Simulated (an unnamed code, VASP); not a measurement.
# One calculation of Sn2Ge, two programs

The input INCAR:

```
SYSTEM = Sn2Ge
  PREC = Accurate
  ENCUT = 500
  EDIFF = 1E-7
  ISMEAR = 0
  SIGMA = 0.2
  LREAL = .False.
  LASPH = .True.
  NELM = 120
  ALGO = Normal
  ISIF = 3
  LWAVE = .False.
  LCHARG = .False.
  GGA = PE
  IBRION = 2
  NSW = 36
  EDIFFG = -0.08
  GGA_COMPAT = .False.
  NELMIN = 4
```

KPOINTS

```
regular mesh
0
Gamma
  5 5 5
  0 0 0
```

Contents of POSCAR:

```
Sn2Ge
1.0
    4.5667637800      0.0000000000      0.0000000000
   -2.2833818900      3.9549334500      0.0000000000
    0.0000000000      0.0000000000      4.2557784900
Sn Ge
2 1
Direct
    0.3333333300      0.6666666700      0.5000000000
    0.0000000000      0.0000000000      0.5000000000
    0.3333333300      0.6666666700      0.0000000000
```

Input for the unnamed code:

```yaml
crystal:
  lattice:
    - [4.56676378, 0.0, 0.0]
    - [-2.28338189, 3.95493345, 0.0]
    - [0.0, 0.0, 4.25577849]
  atoms:
    - { symbol: Sn, position: [0.33333333, 0.66666667, 0.5] }
    - { symbol: Sn, position: [0.0, 0.0, 0.5] }
    - { symbol: Ge, position: [0.33333333, 0.66666667, 0.0] }
basis:
  ecutwfc: 420
kpoints:
  mp_grid: { grid: [5, 5, 5] }
hamiltonian:
  xc: pbe
scf:
  occupations: { method: gaussian, width: 0.2 }
  lower_state_search: "off"
output:
  forces: true
  stress: true
  eigenvalues: true
relax:
  adjacent_minimum: "off"
  f_tol: 0.08
  max_steps: 16
  cell: { stress_tol: 0.8 }
```

Alike in both runs: task relaxation of cell and atoms; functional PBE; k mesh 5 × 5 × 5; occupations gaussian, width 0.2 eV; no spin polarisation.

```csv
,VASP,unnamed code
version,VASP 6.6.1,unnamed code
potentials or method,"VASP PAW PBE potentials, release 64 (Sn_d, Ge_d)","scalar-relativistic, plane waves, PAW"
plane-wave cutoff (eV),500,420
valence electrons in the cell,42,42
```

|  | VASP | unnamed code | unnamed code less VASP |
| --- | --- | --- | --- |
| gap on the k mesh at the Fermi level, each at its own relaxed structure (eV) | 0.06 | 0.05 | -0.006 |
| relaxed volume (Å³/atom) | 40.13 | 40.27 | +0.134 |
| relaxed length of the cell vector where the two differ most in proportion (Å) | 5.366 | 5.390 | +0.0241 |

Noted on VASP's run: the volume moved by over 15 %.

How long it took:

- unnamed code: 53 s of wall time on 1 thread of an Intel Xeon at 2.7 GHz, started by `dft run input.yaml --threads 1 --pin off --max-ram 2560MiB --backend cpu --events-out ev --progress --plain --runs-dir out`.

Each time is that of a single run on a shared host, so it is rough. The unnamed code's time covers its whole relaxation, of 11 steps. The unnamed code was a development build. These times show the scale of the cost.
